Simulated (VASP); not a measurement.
# MgI2 (P-3m1) in VASP: notebook

The runs below take MgI2 through single point, with PBEsol.

All numbers are computed with VASP 6.6.1; they aren't measurements. Logs are shortened: lines on timing, memory, paths and dates and some standing lists are left out, and cuts for length are marked.

## Step 1: The cell of the first run

It takes space group P-3m1 (No. 164, trigonal). The conventional cell has a = 3.739 Å, b = 3.739 Å, c = 6.032 Å, α = 90.00°, β = 90.00°, γ = 120.00°. Within 3.8 Å of Mg (site symmetry -3m) lie 6 I at 2.72 Å and 6 Mg at 3.74 Å. Within 3.8 Å of I (site symmetry 3m) lie 3 Mg at 2.72 Å and 9 I at 3.47 to 3.74 Å.

## Step 2: Single point, PBEsol

File INCAR:

```
SYSTEM = MgI2
  PREC = Accurate
  ENCUT = 600
  EDIFF = 1E-6
  ISMEAR = 0
  SIGMA = 0.01
  LREAL = .False.
  LASPH = .True.
  NELM = 120
  ALGO = Normal
  ISIF = 2
  LWAVE = .False.
  LCHARG = .True.
  GGA = PS
  LELF = .True.
  LVHAR = .True.
  NBANDS = 15
  GGA_COMPAT = .False.
```

File KPOINTS:

```
regular mesh
0
Gamma
  6 6 4
  0 0 0
```

File POSCAR:

```
MgI2
1.0
    3.7390630994      0.0000000000      0.0000000000
   -1.8695315497      3.2381236305      0.0000000000
    0.0000000000      0.0000000000      6.0322991687
Mg I
1 2
Direct
    0.0000000000      0.0000000000      0.0000000000
    0.3333333333      0.6666666667      0.2752654508
    0.6666666667      0.3333333333      0.7247345492
```

Potentials or basis: VASP PAW PBE potentials, release 64 (Mg, I).

Command:

```
$ cat potpaw_PBE.64/Mg/POTCAR potpaw_PBE.64/I/POTCAR > POTCAR
$ mpirun -np 1 vasp_std > vasp.out
```

OUTCAR:

```text
SYSTEM = MgI2
   PREC = Accurate
   ENCUT = 600
   EDIFF = 1E-6
   ISMEAR = 0
   LREAL = .False.
   LASPH = .True.
   NELM = 120
   ISIF = 2
   GGA = PS

 ion  position               nearest neighbor table
   1  0.000  0.000  0.000-   2 2.72   3 2.72   3 2.72   2 2.72   3 2.72   2 2.72
   2  0.333  0.667  0.275-   1 2.72   1 2.72   1 2.72   3 3.47   3 3.47   3 3.47
   3  0.667  0.333  0.725-   1 2.72   1 2.72   1 2.72   2 3.47   2 3.47   2 3.47

  LATTYP: Found a hexagonal cell.
 ALAT       =     3.7390630994
 C/A-ratio  =     1.6133183657

  Lattice vectors:

 A1 = (   3.7390630994,   0.0000000000,   0.0000000000)
 A2 = (  -1.8695315497,   3.2381236305,   0.0000000000)
 A3 = (   0.0000000000,   0.0000000000,   6.0322991687)

Analysis of symmetry for initial positions (statically):
=====================================================================
 Subroutine PRICEL returns:
 Original cell was already a primitive cell.

 Routine SETGRP: Setting up the symmetry group for a
 hexagonal supercell.

 Subroutine GETGRP returns: Found 12 space group operations
 (whereof 12 operations were pure point group operations)
 out of a pool of 24 trial point group operations.

The static configuration has the point symmetry D_3d.

Analysis of symmetry for dynamics (positions and initial velocities):
=====================================================================
 Subroutine PRICEL returns:
 Original cell was already a primitive cell.

 Routine SETGRP: Setting up the symmetry group for a
 hexagonal supercell.

 Subroutine GETGRP returns: Found 12 space group operations
 (whereof 12 operations were pure point group operations)
 out of a pool of 24 trial point group operations.

The dynamic configuration has the point symmetry D_3d.

 Subroutine INISYM returns: Found 12 space group operations
 (whereof 12 operations are pure point group operations),
 and found     1 'primitive' translations

----------------------------------------------------------------------------------------

                                     Primitive cell

  volume of cell :      73.0364

  direct lattice vectors                    reciprocal lattice vectors
     3.739063099  0.000000000  0.000000000     0.267446677  0.154410411  0.000000000
    -1.869531550  3.238123631  0.000000000     0.000000000  0.308820822  0.000000000
     0.000000000  0.000000000  6.032299169     0.000000000  0.000000000  0.165774271

  length of vectors
     3.739063099  3.739063099  6.032299169     0.308820822  0.308820822  0.165774271

  position of ions in fractional coordinates (direct lattice)
     0.000000000  0.000000000  0.000000000
     0.333333333  0.666666667  0.275265451
     0.666666667  0.333333333  0.724734549

  ion indices of the primitive-cell ions
   primitive index   ion index
                 1           1
                 2           2
                 3           3

----------------------------------------------------------------------------------------

 KPOINTS: regular mesh

Automatic generation of k-mesh.
 Grid dimensions read from file:
 generate k-points for:    6    6    4

 Generating k-lattice:

  Cartesian coordinates                     Fractional coordinates (reciprocal lattice)
     0.044574446  0.025735068  0.000000000     0.166666667  0.000000000  0.000000000
     0.000000000  0.051470137  0.000000000     0.000000000  0.166666667  0.000000000
     0.000000000  0.000000000  0.041443568     0.000000000  0.000000000  0.250000000

  Length of vectors
     0.051470137  0.051470137  0.041443568

  Shift w.r.t. Gamma in fractional coordinates (k-lattice)
     0.000000000  0.000000000  0.000000000

 Subroutine IBZKPT returns following result:
 ===========================================

 Found     24 irreducible k-points:

 Following reciprocal coordinates:
            Coordinates               Weight
  0.000000  0.000000  0.000000      1.000000
  0.166667  0.000000  0.000000      6.000000
  0.333333  0.000000  0.000000      6.000000
  0.500000  0.000000  0.000000      3.000000
  0.166667  0.166667  0.000000      6.000000
  0.333333  0.166667  0.000000     12.000000
[... 16 lines left out ...]
  0.333333  0.166667  0.500000     12.000000
  0.333333  0.333333  0.500000      2.000000
   k-points           NKPTS =     24   k-points in BZ     NKDIM =     24   number of bands    NBANDS=     15
   number of dos      NEDOS =    301   number of ions     NIONS =      3
   total plane-waves  NPLWV =  43200
   dimension x,y,z NGX =    30 NGY =   30 NGZ =   48
   dimension x,y,z NGXF=    60 NGYF=   60 NGZF=   96
   ions per type =               1   2
   NGX,Y,Z   is equivalent  to a cutoff of  13.34, 13.34, 13.23 a.u.
   NGXF,Y,Z  is equivalent  to a cutoff of  26.68, 26.68, 26.46 a.u.
 SYSTEM =  MgI2
   PREC   = accura    normal or accurate (medium, high low for compatibility)
   ISTART =      0    job   : 0-new  1-cont  2-samecut
   ICHARG =      2    charge: 1-file 2-atom 10-const
   ISPIN  =      1    spin polarized calculation?
   LNONCOLLINEAR =      F non collinear calculations
   LSORBIT =      F    spin-orbit coupling
   LASPH  =      T    aspherical Exc in radial PAW
   ENCUT  =  600.0 eV  44.10 Ry    6.64 a.u.   7.47  7.47 12.05*2*pi/ulx,y,z
   NELM   =    120;   NELMIN=  2; NELMDL= -5     # of ELM steps
   EDIFF  = 0.1E-05   stopping-criterion for ELM
   LREAL  =      F    real-space projection
   EDIFFG = 0.1E-04   stopping-criterion for IOM
   NSW    =      0    number of steps for IOM
   IBRION =     -1    ionic relax: 0-MD 1-quasi-New 2-CG
   NFREE  =      0    steps in history (QN), initial steepest desc. (CG)
   ISIF   =      2    stress and relaxation
   ISYM   =      2    0-nonsym 1-usesym 2-fastsym
   POTIM  = 0.5000    time-step for ionic-motion
   TEBEG  =    0.0;   TEEND  =   0.0 temperature during run
   PSTRESS=    0.0 pullay stress
   NELECT =      16.0000    total number of electrons
   NUPDOWN=      -1.0000    fix difference up-down
   EMIN   =  10.00;   EMAX   =-10.00  energy-range for DOS
   EFERMI =   0.00;   METHOD = LEGACY
   ISMEAR =     0;   SIGMA  =   0.01  broadening in eV -4-tet -1-fermi 0-gaus
   EFERMI_NEDOS =   21; number of points for ismear=-14 and -15
   IALGO  =     38    algorithm
   IMIX   =      4    mixing-type and parameters
     AMIX     =   0.40;   BMIX     =  1.00
     AMIX_MAG =   1.60;   BMIX_MAG =  1.00
  volume/ion in A,a.u.               =      24.35       164.29
  Fermi-wavevector in a.u.,A,eV,Ry     =   0.986889  1.864950 13.251402  0.973951
  Thomas-Fermi vector in A             =   2.118303
   LORBIT       =      0    0 simple, 1 ext, 2 COOP (PROOUT), +10 PAW based schemes
   GGA     = PS    functional components
   LHFCALC =     F    Hartree Fock is set to
   AEXX    =    0.0000 exact exchange contribution
   IVDW    =     0    specifies the selected vdW correction
   LEPSILON=     F    determine dielectric tensor
   LRPA    =     F    only Hartree local field effects (RPA)
 non-spin polarized calculation
 Gauss-broadening in eV      SIGMA  =   0.01
  energy-cutoff  :      600.00
  volume of cell :       73.04
 maximum number of plane-waves:      2464
 NGX is ok and might be reduce to    30

 number of electron      15.9999999 magnetization

 Free energy of the ion-electron system (eV)
  ---------------------------------------------------
  ext. energy  EPLUGINS =         0.00000000
  ---------------------------------------------------
  free energy    TOTEN  =        -7.49911630 eV

  energy without entropy =       -7.49911630  energy(sigma->0) =       -7.49911630

 E-fermi :   6.4812     XC(G=0):  -9.9428

 val. band max:        6.4273349673   @ k =   0.0000   0.0000   0.0000
 cond. band min:       9.0124473741   @ k =   0.3333   0.3333   0.0000
 fundamental gap:      2.5851124068
 Fermi energy:         6.4811679107

 k-point     1 :       0.0000    0.0000    0.0000
  band No.  band energies     occupation
      1      -7.8368      2.00000
      2      -6.1940      2.00000
      3       0.3003      2.00000
      4       5.4455      2.00000
      5       5.4455      2.00000
      6       6.2751      2.00000
      7       6.2751      2.00000
      8       6.4273      2.00000
      9      10.8639      0.00000
     10      11.0139      0.00000
     11      12.9383      0.00000
     12      13.2532      0.00000
     13      13.2532      0.00000
     14      14.3573      0.00000
     15      14.3573      0.00000

 k-point     2 :       0.1667    0.0000    0.0000
  band No.  band energies     occupation
      1      -7.5698      2.00000
      2      -6.0435      2.00000
      3       0.6404      2.00000
      4       3.8167      2.00000
      5       4.8456      2.00000
      6       4.9266      2.00000
      7       6.1627      2.00000
      8       6.1905      2.00000
      9      11.2488      0.00000
     10      11.9389      0.00000
     11      12.5251      0.00000
     12      13.1182      0.00000
     13      13.5082      0.00000
     14      13.8515      0.00000
     15      14.5662      0.00000

 k-point     3 :       0.3333    0.0000    0.0000
  band No.  band energies     occupation
      1      -6.8791      2.00000
      2      -5.7775      2.00000
      3       1.5222      2.00000
      4       1.7780      2.00000
      5       2.8377      2.00000
      6       4.2229      2.00000
      7       5.1553      2.00000
      8       5.7741      2.00000
      9       9.9742      0.00000
     10      11.2455      0.00000
     11      11.5866      0.00000
     12      12.8875      0.00000
     13      14.1007      0.00000
     14      15.4604      0.00000
     15      16.2165      0.00000
[... 343 lines left out ...]
 k-point    23 :       0.3333    0.1667    0.5000
  band No.  band energies     occupation
      1      -6.1209      2.00000
      2      -5.9864      2.00000
      3       1.0322      2.00000
      4       1.2163      2.00000
      5       3.2182      2.00000
      6       3.3049      2.00000
      7       5.0223      2.00000
      8       5.2227      2.00000
      9      10.4875      0.00000
     10      10.9130      0.00000
     11      12.0250      0.00000
     12      12.7445      0.00000
     13      13.5228      0.00000
     14      13.6964      0.00000
     15      16.2704      0.00000

 k-point    24 :       0.3333    0.3333    0.5000
  band No.  band energies     occupation
      1      -5.8791      2.00000
      2      -5.8791      2.00000
      3       1.4845      2.00000
      4       1.4845      2.00000
      5       1.9166      2.00000
      6       2.0370      2.00000
      7       5.3770      2.00000
      8       5.3770      2.00000
      9      10.9806      0.00000
     10      10.9806      0.00000
     11      11.6472      0.00000
     12      12.4666      0.00000
     13      15.1599      0.00000
     14      15.5542      0.00000
     15      15.6675      0.00000

------------------------ aborting loop because EDIFF is reached ----------------------------------------

  FORCE on cell =-STRESS in cart. coord.  units (eV):
  Direction    XX          YY          ZZ          XY          YZ          ZX
  --------------------------------------------------------------------------------------
  -------------------------------------------------------------------------------------
  Total        6.8648533      6.8648533      6.8602708     -0.0000000     -0.0000000     -0.0000000
  in kB      150.5922949    150.5922949    150.4917698     -0.0000000     -0.0000000     -0.0000000
  external PRESSURE =     150.5587865 kB  Pullay stress =       0.0000000 kB

 VOLUME and BASIS-vectors are now :
 -----------------------------------------------------------------------------
  energy-cutoff  :      600.00
  volume of cell :       73.04
      direct lattice vectors                 reciprocal lattice vectors
     3.739063099  0.000000000  0.000000000     0.267446677  0.154410411  0.000000000
    -1.869531550  3.238123631  0.000000000     0.000000000  0.308820822  0.000000000
     0.000000000  0.000000000  6.032299169     0.000000000  0.000000000  0.165774271

 POSITION                                       TOTAL-FORCE (eV/Angst)
 -----------------------------------------------------------------------------------
      0.00000      0.00000      0.00000        -0.000000      0.000000      0.000000
     -0.00000      2.15875      1.66048        -0.000000      0.000000      0.006739
      1.86953      1.07937      4.37182         0.000000      0.000000     -0.006739
 -----------------------------------------------------------------------------------
    total drift:                                0.000000     -0.000000      0.000000

  FREE ENERGIE OF THE ION-ELECTRON SYSTEM (eV)
  ---------------------------------------------------
  free  energy   TOTEN  =        -7.4991162966 eV

  energy  without entropy=       -7.4991162966  energy(sigma->0) =       -7.49911630
```

Wall time 57 s (1 thread of Intel Xeon (Emerald Rapids), shared host); peak memory 0.21 GiB.

What came out:

* Free energy: -7.4991 eV
* Pressure: 15.1 GPa
* Largest force: 0.007 eV/Å
* Band gap on the k mesh: 2.59 eV (least direct gap 3.93 eV)

Forces in eV/Å, atoms in the order of the input:
```
Mg   0.000  0.000  0.000
I    0.000  0.000  0.007
I    0.000  0.000 -0.007
```

Levels at points of the mesh, in eV from the valence-band top:
```tsv
k point	band 5	band 6	band 7	band 8	band 9	band 10	band 11	band 12
(0.00, 0.00, 0.00)	-0.98	-0.15	-0.15	0.00	4.44	4.59	6.51	6.83
(0.50, 0.00, 0.00)	-3.86	-2.48	-2.35	-0.85	3.07	4.36	4.85	6.17
(0.00, 0.00, 0.50)	-0.64	-0.64	-0.51	-0.51	4.94	5.21	6.35	6.35
(0.50, 0.00, 0.50)	-1.91	-1.89	-1.82	-1.70	3.36	3.94	4.42	4.78
```

Caveat: the cell stands under pressure; the PAW data sets were made with another functional, which shifts forces and pressure a little; spin-orbit coupling is left out, which moves the levels of the heavy elements. A k mesh can miss the band edges.

## Step 3: Single point, PBEsol

This run uses another cell than the first one, of 27.31 Å³/atom.

File INCAR:

```
ALGO = Normal
EDIFF = 1E-6
ENCUT = 600
GGA = PS
GGA_COMPAT = False
ISIF = 2
ISMEAR = 0
LASPH = True
LCHARG = True
LELF = True
LREAL = False
LVHAR = True
LWAVE = False
NBANDS = 15
NELM = 120
PREC = Accurate
SIGMA = 0.01
```

File KPOINTS:

```
k-points
0
Gamma
  6 6 4
```

File POSCAR:

```
MgI2
1.0
    3.8969812713      0.0000000000      0.0000000000
   -1.9484906356      3.3748847790      0.0000000000
    0.0000000000      0.0000000000      6.2288510992
Mg I
1 2
Direct
    0.0000000000      0.0000000000      0.0000000000
    0.3333333333      0.6666666667      0.2676125312
    0.6666666667      0.3333333333      0.7323874688
```

Potentials or basis: VASP PAW PBE potentials, release 64 (Mg, I).

Command:

```
$ cat potpaw_PBE.64/Mg/POTCAR potpaw_PBE.64/I/POTCAR > POTCAR
$ mpirun -np 1 vasp_std > vasp.out
```

Run time: 28 s. Hardware: 1 thread of Intel Xeon 8481C, shared host; peak memory 0.23 GiB.

The run converged. Its results:

| Property | Result |
| --- | --- |
| Free energy | -8.0890 eV |
| Pressure | 7.0 GPa |
| Band gap on the k mesh | 2.99 eV (least direct gap 4.03 eV) |

Levels at points of the mesh, in eV from the valence-band top:
```
           k point  band 6  band 7  band 8  band 9  band 10  band 11
(0.00, 0.00, 0.00)   -0.21   -0.21    0.00    4.03     4.42     6.70
(0.50, 0.00, 0.00)   -2.13   -1.86   -0.75    3.33     4.57     4.91
(0.00, 0.00, 0.50)   -0.56   -0.54   -0.54    4.75     5.07     6.30
(0.50, 0.00, 0.50)   -1.57   -1.51   -1.50    3.33     4.35     4.87
```

Caveat: the cell stands under pressure; the PAW data sets were made with another functional, which shifts forces and pressure a little; spin-orbit coupling is left out, which moves the levels of the heavy elements; this functional lacks dispersion, which binds layers or chains, so the pressure and a relaxed spacing across them are unreliable. A k mesh can miss the band edges.

[end of part 1 of 2]
